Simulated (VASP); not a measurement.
# Bi2Te3 in VASP: notebook

Runs on Bi2Te3. Level: LDA. Tasks: single point.

Everything below comes from runs of VASP 6.6.1. Logs are shortened: lines on timing, memory, paths and dates and some standing lists are left out, and cuts for length are marked.

## (1) The cell of the first run

The cell holds a sheet with vacuum, 5 atoms: a = 4.380 Å, b = 4.380 Å, c = 21.580 Å, α = 90.00°, β = 90.00°, γ = 120.00°.

## (2) Single point, LDA

File INCAR:

```
SYSTEM = Bi2Te3
PREC     = Accurate       ! precision mode
ENCUT    = 400            ! plane-wave cutoff, eV
EDIFF    = 1E-6           ! SCF threshold, eV
ISMEAR   = 0              ! smearing method
SIGMA    = 0.03           ! smearing width, eV
LREAL    = .FALSE.        ! projectors in reciprocal space
LASPH    = .TRUE.         ! aspherical terms in the spheres
NELM     = 120            ! most SCF steps
ALGO     = Normal         ! electronic algorithm
ISIF     = 2              ! what is computed and relaxed
LWAVE    = .FALSE.        ! write WAVECAR
LCHARG   = .FALSE.        ! write CHGCAR
LDIPOL   = .TRUE.       
IDIPOL   = 3            
DIPOL    = 0.5 0.5 0.500
GGA      = CA             ! functional
NBANDS   = 32             ! bands
GGA_COMPAT= .FALSE.      
NELMDL   = -8
```

File KPOINTS:

```
Automatic mesh
0
G
  12 12 1
  0 0 0
```

File POSCAR:

```
Bi2Te3
1.0
    4.3800000000      0.0000000000      0.0000000000
   -2.1900000000      3.7931912686      0.0000000000
    0.0000000000      0.0000000000     21.5800000000
Te Bi
3 2
Direct
    0.6666670000      0.3333330000      0.3243744208
    0.0000000000      0.0000000000      0.5000000000
    0.3333330000      0.6666670000      0.6756255792
    0.3333330000      0.6666670000      0.4050046339
    0.6666670000      0.3333330000      0.5949953661
```

Potentials or basis: VASP PAW LDA potentials, release 64 (Te, Bi_d).

Run with:

```console
$ cat potpaw_LDA.64/Te/POTCAR potpaw_LDA.64/Bi_d/POTCAR > POTCAR
$ mpirun -np 1 vasp_std > vasp.out
```

OUTCAR:

```text
SYSTEM = Bi2Te3
   PREC = Accurate
   ENCUT = 400
   EDIFF = 1E-6
   ISMEAR = 0
   LREAL = .FALSE.
   LASPH = .TRUE.
   NELM = 120
   ISIF = 2
   GGA = CA
   NELMDL = -8

 ion  position               nearest neighbor table
   1  0.667  0.333  0.324-   4 3.07   4 3.07   4 3.07
   2  0.000  0.000  0.500-   4 3.26   5 3.26   5 3.26   4 3.26   5 3.26   4 3.26
   3  0.333  0.667  0.676-   5 3.07   5 3.07   5 3.07
   4  0.333  0.667  0.405-   1 3.07   1 3.07   1 3.07   2 3.26   2 3.26   2 3.26
   5  0.667  0.333  0.595-   3 3.07   3 3.07   3 3.07   2 3.26   2 3.26   2 3.26

  LATTYP: Found a hexagonal cell.
 ALAT       =     4.3800000000
 C/A-ratio  =     4.9269406393

  Lattice vectors:

 A1 = (   4.3800000000,   0.0000000000,   0.0000000000)
 A2 = (  -2.1900000000,   3.7931912686,   0.0000000000)
 A3 = (   0.0000000000,   0.0000000000,  21.5800000000)

Analysis of symmetry for initial positions (statically):
=====================================================================
 Subroutine PRICEL returns:
 Original cell was already a primitive cell.

 Routine SETGRP: Setting up the symmetry group for a
 hexagonal supercell.

 Subroutine GETGRP returns: Found 12 space group operations
 (whereof 12 operations were pure point group operations)
 out of a pool of 24 trial point group operations.

The static configuration has the point symmetry D_3d.

Analysis of symmetry for dynamics (positions and initial velocities):
=====================================================================
 Subroutine PRICEL returns:
 Original cell was already a primitive cell.

 Routine SETGRP: Setting up the symmetry group for a
 hexagonal supercell.

 Subroutine GETGRP returns: Found 12 space group operations
 (whereof 12 operations were pure point group operations)
 out of a pool of 24 trial point group operations.

The dynamic configuration has the point symmetry D_3d.

 Subroutine INISYM returns: Found 12 space group operations
 (whereof 12 operations are pure point group operations),
 and found     1 'primitive' translations

----------------------------------------------------------------------------------------

                                     Primitive cell

  volume of cell :     358.5340

  direct lattice vectors                    reciprocal lattice vectors
     4.380000000  0.000000000  0.000000000     0.228310502  0.131815130  0.000000000
    -2.190000000  3.793191269  0.000000000     0.000000000  0.263630260  0.000000000
[... 94 lines left out ...]
   TEBEG  =    0.0;   TEEND  =   0.0 temperature during run
   PSTRESS=    0.0 pullay stress
   NELECT =      48.0000    total number of electrons
   NUPDOWN=      -1.0000    fix difference up-down
   EMIN   =  10.00;   EMAX   =-10.00  energy-range for DOS
   EFERMI =   0.00;   METHOD = LEGACY
   ISMEAR =     0;   SIGMA  =   0.03  broadening in eV -4-tet -1-fermi 0-gaus
   EFERMI_NEDOS =   21; number of points for ismear=-14 and -15
   IALGO  =     38    algorithm
   IMIX   =      4    mixing-type and parameters
     AMIX     =   0.40;   BMIX     =  1.00
     AMIX_MAG =   1.60;   BMIX_MAG =  1.00
  volume/ion in A,a.u.               =      71.71       483.90
  Fermi-wavevector in a.u.,A,eV,Ry     =   0.837488  1.582622  9.542933  0.701386
  Thomas-Fermi vector in A             =   1.951386
   LORBIT       =      0    0 simple, 1 ext, 2 COOP (PROOUT), +10 PAW based schemes
   GGA     = CA    functional components
   LHFCALC =     F    Hartree Fock is set to
   AEXX    =    0.0000 exact exchange contribution
   IVDW    =     0    specifies the selected vdW correction
   LEPSILON=     F    determine dielectric tensor
   LRPA    =     F    only Hartree local field effects (RPA)
 non-spin polarized calculation
 Gauss-broadening in eV      SIGMA  =   0.03
  energy-cutoff  :      400.00
  volume of cell :      358.53
 maximum number of plane-waves:      6579
 NGX is ok and might be reduce to    30

 dipolmoment           0.000000      0.000000     -0.000000 electrons x Angstroem

 number of electron      48.0000016 magnetization

 dipolmoment           0.000000      0.000000      0.000000 electrons x Angstroem

 Free energy of the ion-electron system (eV)
  ---------------------------------------------------
  ext. energy  EPLUGINS =         0.00000000
  ---------------------------------------------------
  free energy    TOTEN  =       -21.23745479 eV

  energy without entropy =      -21.23745479  energy(sigma->0) =      -21.23745479

 E-fermi :  -0.3101     XC(G=0):  -5.1172

 val. band max:       -0.4401403288   @ k =   0.1667   0.0833   0.0000
 cond. band min:       0.4944517241   @ k =   0.0000   0.0000   0.0000
 fundamental gap:      0.9345920529
 Fermi energy:        -0.3100587225

 k-point     1 :       0.0000    0.0000    0.0000
  band No.  band energies     occupation
      1     -22.9976      2.00000
      2     -22.9976      2.00000
      3     -22.9963      2.00000
      4     -22.9963      2.00000
      5     -22.9847      2.00000
      6     -22.9834      2.00000
[... 654 lines left out ...]
     31       5.9711      0.00000
     32       5.9711      0.00000

------------------------ aborting loop because EDIFF is reached ----------------------------------------

 vacuum level on the upper side and lower side of the slab       (xc-potential included)        -0.170        -0.170

  FORCE on cell =-STRESS in cart. coord.  units (eV):
  Direction    XX          YY          ZZ          XY          YZ          ZX
  --------------------------------------------------------------------------------------
  -------------------------------------------------------------------------------------
  Total       -2.4529295     -2.4529295     -2.4776895      0.0000000      0.0000000     -0.0000000
  in kB      -10.9613833    -10.9613833    -11.0720279      0.0000000      0.0000000     -0.0000000
  external PRESSURE =     -10.9982648 kB  Pullay stress =       0.0000000 kB

 VOLUME and BASIS-vectors are now :
 -----------------------------------------------------------------------------
  energy-cutoff  :      400.00
  volume of cell :      358.53
      direct lattice vectors                 reciprocal lattice vectors
     4.380000000  0.000000000  0.000000000     0.228310502  0.131815130  0.000000000
    -2.190000000  3.793191269  0.000000000     0.000000000  0.263630260  0.000000000
     0.000000000  0.000000000 21.580000000     0.000000000  0.000000000  0.046339203

 POSITION                                       TOTAL-FORCE (eV/Angst)
 -----------------------------------------------------------------------------------
      2.19000      1.26440      7.00000         0.000000      0.000000      0.387132
      0.00000      0.00000     10.79000        -0.000000      0.000000      0.000000
     -0.00000      2.52880     14.58000        -0.000000      0.000000     -0.387132
     -0.00000      2.52880      8.74000         0.000000      0.000000     -0.127639
      2.19000      1.26440     12.84000         0.000000     -0.000000      0.127639
 -----------------------------------------------------------------------------------
    total drift:                                0.000000      0.000000      0.000000

  FREE ENERGIE OF THE ION-ELECTRON SYSTEM (eV)
  ---------------------------------------------------
  free  energy   TOTEN  =       -21.2374547885 eV

  energy  without entropy=      -21.2374547885  energy(sigma->0) =      -21.23745479

 vacuum level on the upper side and lower side of the slab         5.089         5.089
```

OSZICAR:

```text
N       E                     dE             d eps       ncg     rms          rms(c)
DAV:   1     0.345001092553E+03    0.34500E+03   -0.18525E+04  1488   0.102E+03
DAV:   2     0.992673817238E+01   -0.33507E+03   -0.32614E+03  1496   0.272E+02
DAV:   3    -0.203317393772E+02   -0.30258E+02   -0.29899E+02  1536   0.101E+02
[... 15 lines left out ...]
DAV:  19    -0.212374249295E+02   -0.33674E-04   -0.50874E-06  1088   0.561E-03    0.574E-03
DAV:  20    -0.212374335561E+02   -0.86266E-05   -0.46809E-07  1008   0.317E-03    0.580E-03
DAV:  21    -0.212374463985E+02   -0.12842E-04   -0.40567E-07   880   0.231E-03    0.173E-03
DAV:  22    -0.212374485496E+02   -0.21511E-05   -0.60865E-08  1016   0.149E-03    0.875E-04
DAV:  23    -0.212374540093E+02   -0.54597E-05   -0.16415E-07   832   0.139E-03    0.126E-03
DAV:  24    -0.212374547885E+02   -0.77913E-06   -0.30867E-08   968   0.756E-04
   1 F= -.21237455E+02 E0= -.21237455E+02  d E =-.965940E-11
```

stdout:

```text
POSCAR found type information on POSCAR TeBi
 POSCAR found :  2 types and       5 ions
 scaLAPACK will be used
 LDA part: xc-table for (Slater(with rela. corr.)+CA(PZ))
 , standard interpolation
 POSCAR, INCAR and KPOINTS ok, starting setup
 FFT: planning ... GRIDC
 FFT: planning ... GRID_SOFT
 FFT: planning ... GRID
 WAVECAR not read
 entering main loop
```

It took 4.4 min on 1 thread of Intel Xeon Platinum 8259CL at 2.50GHz (Skylake/Cascade Lake), shared host; peak memory 0.35 GiB.

Results:

```yaml
Free_energy: -21.2375 eV
Largest_force: 0.387 eV/Å
Band_gap_on_the_k_mesh: 0.93 eV (least direct gap 1.19 eV)
```

Forces on the atoms (eV/Å):
```
Te   0.000  0.000  0.387
Te   0.000  0.000  0.000
Te   0.000  0.000 -0.387
Bi   0.000  0.000 -0.128
Bi   0.000  0.000  0.128
```

Caveat: spin-orbit coupling is left out, which moves the levels of the heavy elements.

## (3) Single point, LDA

This run uses another cell than the first one.

File INCAR:

```
PREC = Accurate
ENCUT = 400
EDIFF = 1E-6
ISMEAR = 0
SIGMA = 0.03
LREAL = F
LASPH = T
NELM = 120
ALGO = Normal
ISIF = 2
LWAVE = F
LCHARG = F
LDIPOL = T
IDIPOL = 3
DIPOL = 0.5 0.5 0.277
NBANDS = 32
GGA_COMPAT = F
NELMDL = -8
```

File KPOINTS:

```
regular mesh
0
Gamma
  12 12 1
```

File POSCAR:

```
Bi2Te3
1.0
    4.3121054076      0.0000000000      0.0000000000
   -2.1560527038      3.7343928268      0.0000000000
    0.0000000000      0.0000000000     38.9599999965
Te Bi
3 2
Direct
    0.6666666667      0.3333333333      0.1813254137
    0.0000000000      0.0000000000      0.2769507187
    0.3333333333      0.6666666667      0.3725760237
    0.3333333333      0.6666666667      0.2251312617
    0.6666666667      0.3333333333      0.3287701757
```

Potentials or basis: VASP PAW LDA potentials, release 64 (Te, Bi_d).

Run with:

```console
$ cat potpaw_LDA.64/Te/POTCAR potpaw_LDA.64/Bi_d/POTCAR > POTCAR
$ mpirun -np 1 vasp_std > vasp.out
```

It took 7.6 min on 1 thread of Intel Xeon Platinum 8259CL at 2.50GHz (Skylake/Cascade Lake), shared host; peak memory 0.49 GiB.

It converged, with:

```
Free energy            : -21.2913 eV
Largest force          : 0.037 eV/Å
Band gap on the k mesh : 0.94 eV (least direct gap 1.21 eV)
```

Forces in eV/Å, atoms in the order of the input:
```
Te   0.000  0.000 -0.037
Te   0.000  0.000  0.000
Te   0.000  0.000  0.037
Bi   0.000  0.000  0.021
Bi   0.000  0.000 -0.021
```

Levels at points of the mesh, in eV from the valence-band top:
| k point | band 21 | band 22 | band 23 | band 24 | band 25 | band 26 | band 27 | band 28 |
| --- | --- | --- | --- | --- | --- | --- | --- | --- |
| (0.00, 0.00, 0.00) | -0.84 | -0.48 | -0.33 | -0.33 | 0.94 | 1.57 | 1.57 | 2.39 |
| (0.50, 0.00, 0.00) | -1.86 | -1.13 | -0.69 | -0.58 | 1.46 | 2.23 | 2.28 | 3.34 |

Caveat: spin-orbit coupling is left out, which moves the levels of the heavy elements.
